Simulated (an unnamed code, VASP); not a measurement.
**C in VASP and in the unnamed code**

File INCAR:

```
SYSTEM = C
ALGO = Normal ; EDIFF = 1E-6
ENCUT = 520 ; GGA = CA
ISIF = 2 ; ISMEAR = 0
LASPH = .TRUE. ; LCHARG = .TRUE.
LELF = .TRUE. ; LREAL = .FALSE.
LVHAR = .TRUE. ; LWAVE = .FALSE.
NBANDS = 36 ; NELM = 80
PREC = Accurate ; SIGMA = 0.05
```

Contents of KPOINTS:

```
k-points
0
G
  12 12 2
  0 0 0
```

Contents of POSCAR:

```
C
1.0
    2.3177000000      0.0000000000      0.0000000000
   -1.1588500000      2.0071870784      0.0000000000
    0.0000000000      0.0000000000     12.9064000000
C
12
Direct
    0.0000000000      0.0000000000      0.1868599868
    0.0000000000      0.0000000000      0.6868599868
    0.0000000000      0.0000000000      0.3131400132
    0.0000000000      0.0000000000      0.8131400132
    0.3333333333      0.6666666667      0.5207718743
    0.6666666667      0.3333333333      0.0207718743
    0.3333333333      0.6666666667      0.9792281257
    0.6666666667      0.3333333333      0.4792281257
    0.3333333333      0.6666666667      0.6450609412
    0.6666666667      0.3333333333      0.1450609412
    0.3333333333      0.6666666667      0.8549390588
    0.6666666667      0.3333333333      0.3549390588
```

Input for the unnamed code:

```yaml
crystal:
  lattice:
    - [2.3177, 0.0, 0.0]
    - [-1.15885, 2.0071870784, 0.0]
    - [0.0, 0.0, 12.9064]
  atoms:
    - { symbol: C, position: [0.0, 0.0, 0.1868599868] }
    - { symbol: C, position: [0.0, 0.0, 0.6868599868] }
    - { symbol: C, position: [0.0, 0.0, 0.3131400132] }
    - { symbol: C, position: [0.0, 0.0, 0.8131400132] }
    - { symbol: C, position: [0.3333333333, 0.6666666667, 0.5207718743] }
    - { symbol: C, position: [0.6666666667, 0.3333333333, 0.0207718743] }
    - { symbol: C, position: [0.3333333333, 0.6666666667, 0.9792281257] }
    - { symbol: C, position: [0.6666666667, 0.3333333333, 0.4792281257] }
    - { symbol: C, position: [0.3333333333, 0.6666666667, 0.6450609412] }
    - { symbol: C, position: [0.6666666667, 0.3333333333, 0.1450609412] }
    - { symbol: C, position: [0.3333333333, 0.6666666667, 0.8549390588] }
    - { symbol: C, position: [0.6666666667, 0.3333333333, 0.3549390588] }
basis:
  ecutwfc: 520.0
kpoints:
  mp_grid: { grid: [12, 12, 2] }
hamiltonian:
  xc: lda
  pseudopotentials: { kind: paw, paw: { folder: soft_1 } }
scf:
  occupations: { method: gaussian, width: 0.05 }
output:
  forces: true
  stress: true
  eigenvalues: true
```

Alike in both runs: task single point; functional LDA; k mesh 12 × 12 × 2; occupations gaussian, width 0.05 eV; no spin polarisation.

```csv
,VASP,unnamed code
version,VASP 6.6.1,unnamed code
potentials or method,"VASP PAW LDA potentials, release 64 (C), cutoff 520 eV","scalar-relativistic, plane waves, PAW"
valence electrons in the cell,48,48
```

|  | VASP | unnamed code | unnamed code less VASP |
| --- | --- | --- | --- |
| gap on the k mesh at the Fermi level (eV) | 2.23 | 2.23 | 0.000 |
| least direct gap on the mesh (eV) | 2.23 | 2.23 | 0.000 |
| rms of the force components (eV/Å) | 0.297 | 0.272 | -0.0253 |

LDA's correlation is that of Perdew and Zunger in VASP and of Perdew and Wang (1992) in the unnamed code. Atom by atom the forces differ by 0.026 eV/Å (rms over components).

Cost of the runs:

|  | VASP | unnamed code |
| --- | --- | --- |
| wall time | not given | 5.4 s |
| run on | 1 core | 2 threads |
| processor | AMD EPYC 7R13 (Zen 3) | Arm Neoverse N1 |
| launch command | `mpirun -np 1 vasp_std > vasp.out` | `dft run input.yaml --threads 2 --pin off --max-ram 4096MiB --backend cpu --events-out ev --progress --plain --runs-dir out` |

Each time is that of a single run on a host shared with other jobs, which can slow it. A run may also have computed things that aren't shown. The unnamed code was a development build.
